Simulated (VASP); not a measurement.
Si16H6CO: single point with LDA

System: Si16H6CO, a slab with vacuum.

```
CELL_PARAMETERS angstrom
7.67918 0.00000 0.00000
3.83959 6.65036 0.00000
0.00000 0.00000 19.86876
ATOMIC_POSITIONS crystal
H 0.16667 0.16667 0.05033
H 0.66667 0.16667 0.05033
H 0.16667 0.66667 0.05033
H 0.66667 0.66667 0.05033
H 0.98715 0.48863 0.39502
H 0.52697 0.48615 0.39516
Si 0.16667 0.16667 0.12583
Si 0.66667 0.16667 0.12583
Si 0.16667 0.66667 0.12583
Si 0.66667 0.66667 0.12583
Si 0.83163 0.33338 0.16159
Si 0.33273 0.33454 0.16443
Si 0.83337 0.83389 0.16495
Si 0.32974 0.83534 0.16440
Si 0.82220 0.39962 0.25821
Si 0.33463 0.33114 0.28159
Si 0.83036 0.82928 0.28137
Si 0.36809 0.82427 0.28264
Si 0.08553 0.88604 0.28207
Si 0.50273 0.00454 0.31533
Si 0.00278 0.50127 0.31868
Si 0.49455 0.50290 0.31830
C 0.84711 0.20921 0.33484
O 0.97767 0.21536 0.37750
```

| Quantity | Value |
| --- | --- |
| Program | VASP 6.6.1 |
| Task | single point |
| Functional | LDA |
| Potentials or basis | VASP PAW LDA potentials, release 64 (H, Si, C, O) |
| Cutoff | 520 eV |
| k mesh | 2 × 2 × 1 |
| Occupations | fermi-dirac, width 0.05 eV |
| Spin | no spin polarisation |

```
Largest force          : 6.756 eV/Å
Band gap on the k mesh : zero (bands 40 and 41 overlap by 0.17 eV)
```

Forces on the atoms (eV/Å):
```
H   -0.019 -0.047 -0.056
H    0.046  0.013 -0.039
H    0.010 -0.002 -0.143
H   -0.017  0.105 -0.159
H    0.064  0.312 -0.571
H   -0.042  0.225 -0.660
Si   0.293  0.073  0.373
Si  -0.433 -0.102  0.337
Si  -0.150  0.009  0.065
Si  -0.110  0.373 -0.100
Si  -0.405 -1.201 -5.701
Si   0.019  0.100 -0.192
Si   0.167 -0.178 -0.431
Si  -0.051 -0.329 -0.142
Si  -1.213 -0.019  6.646
Si  -0.056  0.288 -0.416
Si  -0.454 -0.193 -0.050
Si   4.141 -0.632 -0.480
Si  -4.366  2.931  0.013
Si   0.908  0.453  1.067
Si   0.423  0.288  0.597
Si   0.961 -1.152  0.393
C    4.953 -0.509  1.989
O   -4.671 -0.810 -2.340
```

Levels at points of the mesh, in eV from the Fermi level:
| k point | band 38 | band 39 | band 40 | band 41 | band 42 | band 43 |
| --- | --- | --- | --- | --- | --- | --- |
| (0.00, 0.00, 0.00) | -0.64 | -0.43 | -0.36 | -0.19 | 0.17 | 0.58 |
| (0.50, 0.00, 0.00) | -1.09 | -0.05 | -0.04 | 0.55 | 0.68 | 1.35 |
| (0.50, 0.50, 0.00) | -1.20 | -0.27 | -0.02 | 0.32 | 0.75 | 1.13 |
| (0.00, 0.50, 0.00) | -1.01 | -0.34 | -0.17 | 0.35 | 1.11 | 1.26 |

It took 7.8 min on 1 thread of Intel(R) Xeon(R) 6975P-C (Granite Rapids), with other jobs on the host, peak memory 0.82 GiB.

Caveat: the k points lie up to 0.47 Å⁻¹ apart; there is no dipole correction, which matters where the two faces differ.
